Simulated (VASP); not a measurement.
A run of VASP 6.6.1:

File INCAR:

```
SYSTEM = GdO
PREC = Accurate
ENCUT = 600
EDIFF = 1E-6
ISMEAR = -1
SIGMA = 0.15
LREAL = .False.
LASPH = .True.
NELM = 200
ALGO = Normal
ISIF = 2
LWAVE = .False.
LCHARG = .False.
ISPIN = 2
MAGMOM = 7 0
LORBIT = 11
LMAXMIX = 6
GGA = PE
NBANDS = 23
GGA_COMPAT = .False.
```

KPOINTS

```
Automatic mesh
0
Gamma
  2 2 2
  0.5 0.5 0.5
```

File POSCAR:

```
GdO
1.0
    3.7100230000     -0.1029920000      0.1380100000
   -1.9442050000      3.4665310000     -0.1450260000
    0.1878630000     -0.1194910000      5.0567490000
Gd O
1 1
Direct
    0.5589030000      0.9135670000      0.1114550000
    0.9529740000      1.6266330000      0.0923600000
```

Potentials or basis: VASP PAW PBE potentials, release 64 (Gd, O).

Command:

```sh
$ cat potpaw_PBE.64/Gd/POTCAR potpaw_PBE.64/O/POTCAR > POTCAR
$ mpirun -np 1 vasp_std > vasp.out
```

Hardware: 1 thread of Intel Xeon 8481C, with other jobs on the host.

Task: Estimate the wall time of this run.

Result: It took 28 s on 1 thread of Intel Xeon 8481C, with other jobs on the host, peak memory 0.22 GiB. Counts: scf iterations 20, k points 4.
